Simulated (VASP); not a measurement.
Runs of VASP 6.6.1 on Rh. The structure is that of space group Fm-3m (No. 225), or close to it. The cells are those of the table. 

```csv
cell,further INCAR settings,gap on the mesh (eV),pressure (GPa)
"a = 2.723, b = 2.723, c = 2.756 Å, angles 59.6, 59.6, 60.8°, 1 atom",ALGO = Fast; EDIFF = 1e-06; NBANDS = 14,none,(b)
"a = 2.757, b = 2.757, c = 2.689 Å, angles 60.8, 60.8, 58.4°, 1 atom",ALGO = Fast; EDIFF = 1e-06; NBANDS = 14,none,(a)
"a = 2.790, b = 2.790, c = 2.756 Å, angles 60.4, 60.4, 59.2°, 1 atom",ALGO = Fast; EDIFF = 1e-07; NBANDS = 14,none,-25.3
"a = 2.790, b = 2.790, c = 2.824 Å, angles 59.6, 59.6, 60.8°, 1 atom",ALGO = Fast; EDIFF = 1e-06; NBANDS = 14,none,-28.8
"a = 2.723, b = 2.723, c = 2.689 Å, angles 60.4, 60.4, 59.2°, 1 atom",ALGO = Fast; EDIFF = 1e-06; NBANDS = 14,none,-11.3
"a = 2.725, b = 2.725, c = 2.622 Å, angles 61.2, 61.2, 57.5°, 1 atom",ALGO = Fast; EDIFF = 1e-06; NBANDS = 14,none,-3.7
```

Alike in all rows: task single point; level PBEsol; potentials or basis VASP PAW PBE potentials, release 64 (Rh_pv); no spin polarisation; k mesh 22 × 22 × 22; cutoff (eV) 520; smearing gaussian 0.15 eV.

Q: Estimate the missing entries.

A: (a) -16.3; (b) -16.7.

Caveats: the PAW data sets were made with another functional, which shifts forces and pressure a little; the cell stands under tension (at least some runs); the stress differs along the axes, from -18 to -13 GPa (at least some runs); the stress differs along the axes, from -23 to -13 GPa (at least some runs); the stress differs along the axes, from -15 to -9 GPa (at least some runs); the stress differs along the axes, from -16 to 3 GPa (at least some runs).

A k mesh can miss the band edges, and the runs leave out spin-orbit coupling on Rh.

A gap of «none» marks levels without a gap at the run's occupations.

Run times: 6 timed runs behind this (PBEsol single point) needed 2.4 to 3 min of wall time each (median 2.7 min), on one MPI rank of Intel Xeon Platinum 8375C (Ice Lake). Launch command: `mpirun -np 1 vasp_std > vasp.out`. The hosts were shared, so the times are rough.
